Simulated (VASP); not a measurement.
Ti, 3 atoms in the cell. It takes space group P6/mmm (No. 191, hexagonal). Conventional cell: a = 4.451 Å, b = 4.451 Å, c = 2.770 Å, α = 90.00°, β = 90.00°, γ = 120.00°. Within 3.7 Å of Ti (site symmetry 6/mmm) lie 14 Ti at 2.77 to 2.92 Å. Within 3.4 Å of Ti (site symmetry -6m2) lie 11 Ti at 2.57 to 2.92 Å. This isn't the form of Ti at room conditions, which is hcp.

| Property | Result |
| --- | --- |
| Program | VASP 6.6.1 |
| Task | single point |
| Functional | LDA |
| Potentials or basis | VASP PAW LDA potentials, release 64 (Ti_sv) |
| Cutoff | 520 eV |
| k mesh | 12 × 12 × 14 |
| Occupations | gaussian, width 0.15 eV |
| Spin | no spin polarisation |
| Dipole correction | no |
| Further INCAR settings | ALGO = Normal; EDIFF = 1e-06; NBANDS = 25 |

Potentials or basis: VASP PAW LDA potentials, release 64 (Ti_sv).

Command:

```console
$ cat potpaw_LDA.64/Ti_sv/POTCAR > POTCAR
$ mpirun -np 1 vasp_std > vasp.out
```

Hardware: 1 thread of Intel Xeon 8259CL (shared host).

Task: Estimate the wall time of this run.

Result: Wall time 3.3 min on 1 thread of Intel Xeon 8259CL, with other jobs on the host, peak memory 0.25 GiB. Counts: scf iterations 15, k points 152.
